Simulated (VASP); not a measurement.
A run of VASP 6.6.1:

The input POSCAR:

```
Ga
1.0
    2.2318501700     -3.7932285796      0.0000000000
    2.2318501700      3.7932285796      0.0000000000
    0.0000000000      0.0000000000      4.5346411306
Ga
4
Direct
    0.8442341977      0.1557658023      0.0855794111
    0.6557658023      0.3442341977      0.5855794111
    0.1557658023      0.8442341977      0.9144205889
    0.3442341977      0.6557658023      0.4144205889
```

File INCAR.step1:

```
PREC = Accurate ; ENCUT = 520
ISMEAR = -1 ; SIGMA = 0.1
LREAL = F ; LASPH = T
NELM = 60 ; NBANDS = 34
GGA = PE ; ALGO = Normal
EDIFF = 1E-4 ; LWAVE = T
LCHARG = F
```

Contents of INCAR.step2:

```
PREC = Accurate ; ENCUT = 520
EDIFF = 1E-6 ; ISMEAR = -1
SIGMA = 0.1 ; LREAL = F
LASPH = T ; NELM = 60
ALGO = Normal ; ISIF = 2
LWAVE = F ; LCHARG = F
METAGGA = R2SCAN ; LMIXTAU = T
NBANDS = 34 ; ISTART = 1
```

The input KPOINTS:

```
Automatic mesh
0
Gamma
  9 9 8
```

Potentials or basis: VASP PAW PBE potentials, release 64 (Ga_d).

Launch:

```console
$ cat potpaw_PBE.64/Ga_d/POTCAR > POTCAR
$ cp INCAR.step1 INCAR
$ mpirun -np 1 vasp_std > vasp.out
$ cp INCAR.step2 INCAR
$ mpirun -np 1 vasp_std > vasp.out
```

Hardware: 1 thread of Intel(R) Xeon(R) Platinum 8488C (Sapphire Rapids) (shared host).

Question: How long does it take, and how much memory?

Answer: It took 10 min on 1 thread of Intel(R) Xeon(R) Platinum 8488C (Sapphire Rapids), on a shared host, peak memory 0.37 GiB. Counts: k points 125.
